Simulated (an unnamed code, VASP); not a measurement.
## One calculation of BN, two programs

INCAR

```
SYSTEM = BN
PREC = Accurate ; ENCUT = 520
EDIFF = 1E-6 ; ISMEAR = 0
SIGMA = 0.01 ; LREAL = .False.
LASPH = .True. ; NELM = 80
ALGO = Normal ; ISIF = 2
LWAVE = .False. ; LCHARG = .False.
GGA = PS ; NBANDS = 11
```

KPOINTS

```
regular mesh
0
Gamma
  12 12 12
  0 0 0
```

File POSCAR:

```
BN
1.0
    1.2520795491      0.7228884647      3.4949145914
   -1.2520795491      0.7228884647      3.4949145914
    0.0000000000     -1.4457769294      3.4949145914
B N
1 1
Direct
    0.9996198853      0.9996198853      0.9996198853
    0.3328131147      0.3328131147      0.3328131147
```

Input for the unnamed code:

```yaml
crystal:
  lattice:
    - [1.2520795491, 0.7228884647, 3.4949145914]
    - [-1.2520795491, 0.7228884647, 3.4949145914]
    - [0.0, -1.4457769294, 3.4949145914]
  atoms:
    - { symbol: B, position: [0.9996198853, 0.9996198853, 0.9996198853] }
    - { symbol: "N", position: [0.3328131147, 0.3328131147, 0.3328131147] }
basis:
  ecutwfc: 420
kpoints:
  mp_grid: { grid: [12, 12, 12] }
hamiltonian:
  xc: pbesol
scf:
  occupations: { method: gaussian, width: 0.01 }
  n_extra_bands: 12
output:
  eigenvalues: true
  optics: { e_range: [0, 14], sigma: 0.1, nscf_kmesh: { grid: [18, 18, 18] } }
checkpoint:
  read: start.run
  write: ck
  compress: false
  write_wavefunctions: false
  write_every: 100000
```

Alike in both runs: task single point; functional PBEsol; k mesh 12 × 12 × 12; occupations gaussian, width 0.01 eV; no spin polarisation.

|  | VASP | unnamed code |
| --- | --- | --- |
| version | VASP 6.6.1 | unnamed code |
| potentials or method | VASP PAW PBE potentials, release 64 (B, N) | scalar-relativistic, plane waves, PAW |
| plane-wave cutoff (eV) | 520 | 420 |
| valence electrons in the cell | 8 | 8 |

The unnamed code gave:

- gap on the k mesh at the Fermi level (eV): 4.25
- least direct gap on the mesh (eV): 4.63

Q: Which values does VASP return?

A: gap on the k mesh at the Fermi level (eV): 4.24; least direct gap on the mesh (eV): 4.63.

VASP's potentials were made for PBE, not for PBEsol. With one functional, cell and mesh, what is left measures potentials, basis and numerics.

Time and hardware:

- unnamed code: 78 s of wall time on 1 thread of an Arm Neoverse V1, started by `dft run input.yaml --threads 1 --pin off --max-ram 3072MiB --backend cpu --events-out ev --progress --plain --runs-dir out`.

Each run was timed once on a shared host, so it is rough. A time includes anything else that the run computed. The unnamed code was a development build. These times show the scale of the cost.
